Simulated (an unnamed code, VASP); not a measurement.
One calculation of AlN, two programs

The input POSCAR:

```
AlN
1.0
   -3.1110021516      0.0000000000      0.0000000000
   -1.5555010758     -2.6942068945      0.0000000000
   -0.3111002152      0.0000000000      9.9560000000
Al N
4 4
Direct
    0.2429583333      0.3333333333      0.9037500000
    0.2929583333      0.3333333333      0.4037500000
    0.6512916667      0.6666666667      0.1537500000
    0.6012916667      0.6666666667      0.6537500000
    0.3237083333      0.3333333333      0.0962500000
    0.2737083333      0.3333333333      0.5962500000
    0.6320416667      0.6666666667      0.3462500000
    0.5820416667      0.6666666667      0.8462500000
```

Contents of INCAR.step1:

```
PREC     = Accurate       # precision mode
ENCUT    = 520            # plane-wave cutoff, eV
ISMEAR   = 0              # smearing method
SIGMA    = 0.05           # smearing width, eV
LREAL    = False          # projectors in reciprocal space
LASPH    = True           # aspherical terms in the spheres
NELM     = 60             # most SCF steps
NBANDS   = 26             # bands
GGA      = PE             # functional
ALGO     = Normal         # electronic algorithm
EDIFF    = 1E-4           # SCF threshold, eV
LWAVE    = True           # write WAVECAR
LCHARG   = False          # write CHGCAR
```

INCAR.step2

```
PREC     = Accurate       # precision mode
ENCUT    = 520            # plane-wave cutoff, eV
EDIFF    = 1E-6           # SCF threshold, eV
ISMEAR   = 0              # smearing method
SIGMA    = 0.05           # smearing width, eV
LREAL    = False          # projectors in reciprocal space
LASPH    = True           # aspherical terms in the spheres
NELM     = 60             # most SCF steps
ALGO     = Normal         # electronic algorithm
ISIF     = 2              # what is computed and relaxed
LWAVE    = False          # write WAVECAR
LCHARG   = True           # write CHGCAR
METAGGA  = R2SCAN         # meta-GGA
LMIXTAU  = True         
LELF     = True           # ELF
LVHAR    = True         
NBANDS   = 26             # bands
ISTART   = 1
```

The input KPOINTS:

```
Automatic mesh
0
Gamma
  8 8 3
```

Input for the unnamed code:

```yaml
crystal:
  lattice:
    - [-3.1110021516, 0.0, 0.0]
    - [-1.5555010758, -2.6942068945, 0.0]
    - [-0.3111002152, 0.0, 9.956]
  atoms:
    - { symbol: Al, position: [0.2429583333, 0.3333333333, 0.90375] }
    - { symbol: Al, position: [0.2929583333, 0.3333333333, 0.40375] }
    - { symbol: Al, position: [0.6512916667, 0.6666666667, 0.15375] }
    - { symbol: Al, position: [0.6012916667, 0.6666666667, 0.65375] }
    - { symbol: "N", position: [0.3237083333, 0.3333333333, 0.09625] }
    - { symbol: "N", position: [0.2737083333, 0.3333333333, 0.59625] }
    - { symbol: "N", position: [0.6320416667, 0.6666666667, 0.34625] }
    - { symbol: "N", position: [0.5820416667, 0.6666666667, 0.84625] }
basis:
  ecutwfc: 500
kpoints:
  mp_grid: { grid: [8, 8, 3] }
hamiltonian:
  xc: r2scan
scf:
  occupations: { method: gaussian, width: 0.05 }
output:
  forces: true
  stress: true
  eigenvalues: true
```

Alike in both runs: task single point; functional r2SCAN; k mesh 8 × 8 × 3; occupations gaussian, width 0.05 eV; no spin polarisation.

```csv
,VASP,unnamed code
version,VASP 6.6.1,unnamed code
potentials or method,"VASP PAW PBE potentials, release 64 (Al, N)","scalar-relativistic, plane waves, PAW"
plane-wave cutoff (eV),520,500
valence electrons in the cell,32,32
```

|  | VASP | unnamed code | unnamed code less VASP |
| --- | --- | --- | --- |
| gap on the k mesh at the Fermi level (eV) | 4.71 | 4.67 | -0.039 |
| least direct gap on the mesh (eV) | 4.71 | 4.67 | -0.039 |
| pressure (GPa) | -1.2 | -0.8 | +0.40 |
| traceless stress, the component that is largest in VASP (GPa) | 3.57 | 3.55 | -0.021 |
| rms of the force components (eV/Å) | 0.237 | 0.235 | -0.0016 |

VASP's potentials were made for PBE, not for r2SCAN. Atom by atom the forces differ by 0.002 eV/Å (rms over components). The functional is the same, so the differences come from potentials, cutoffs and numerics.

How long it took:

|  | unnamed code | VASP |
| --- | --- | --- |
| wall time | 41 s | not given |
| run on | 2 threads | 1 core |
| processor | Intel Xeon at 2.5 GHz (Skylake/Cascade Lake) | Intel Xeon 6975P-C (Granite Rapids) |
| launch command | `dft run input.yaml --threads 2 --pin off --max-ram 5120MiB --backend cpu --events-out ev --progress --plain --runs-dir out` | `mpirun -np 1 vasp_std > vasp.out` |

Each run was timed once on a shared host, so it is rough. A time includes anything else that the run computed. The unnamed code was a development build. These times show the scale of the cost.
